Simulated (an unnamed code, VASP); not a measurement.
## Two plane-wave programs on BeCl3

```
Be Cl
1.0
     0.00000    3.31251    3.31251
     3.31251    0.00000    3.31251
     3.31251    3.31251    0.00000
Be Cl
1 3
Direct
  0.00000 0.00000 0.00000
  0.25000 0.25000 0.25000
  0.75000 0.75000 0.75000
  0.50000 0.50000 0.50000
```

Change from the starting cell: species swapped into the Mn3Si type (Fm-3m, No. 225).

Alike in both runs: task relaxation of cell and atoms; functional PBE; k mesh 12 × 12 × 12; occupations gaussian, width 0.1 eV; no spin polarisation.

```csv
,VASP,unnamed code
version,VASP 6.6.1,unnamed code
potentials or method,"VASP PAW PBE potentials, release 64 (Be, Cl)","scalar-relativistic, plane waves, PAW"
plane-wave cutoff (eV),600,420
valence electrons in the cell,23,23
```

|  | VASP | unnamed code | unnamed code less VASP |
| --- | --- | --- | --- |
| gap on the k mesh at the Fermi level, each at its own relaxed structure (eV) | none | none | - |
| relaxed volume (Å³/atom) | 18.17 | 18.17 | 0.000 |
| relaxed length of the cell vector where the two differ most in proportion (Å) | 4.685 | 4.685 | 0.0000 |

A gap of «none» marks a metal or a gap that the smearing closes.

Noted on VASP's run: the relaxation stopped at its first step, so nothing moved.

Run times:

|  | VASP | unnamed code |
| --- | --- | --- |
| wall time | not given | 5.3 s |
| run on | 1 core | 1 thread |
| processor | AMD EPYC 9R45 (Zen 5) | Intel Xeon 6975P-C (Granite Rapids) |
| launch command | `mpirun -np 1 vasp_std > vasp.out` | `dft run input.yaml --threads 1 --pin off --max-ram 2048MiB --backend cpu --events-out ev --progress --plain --runs-dir out` |

Each time is that of a single run on a shared host, so it is rough. The unnamed code's time covers its whole relaxation, of 2 steps. The unnamed code was a development build. These times show the scale of the cost.
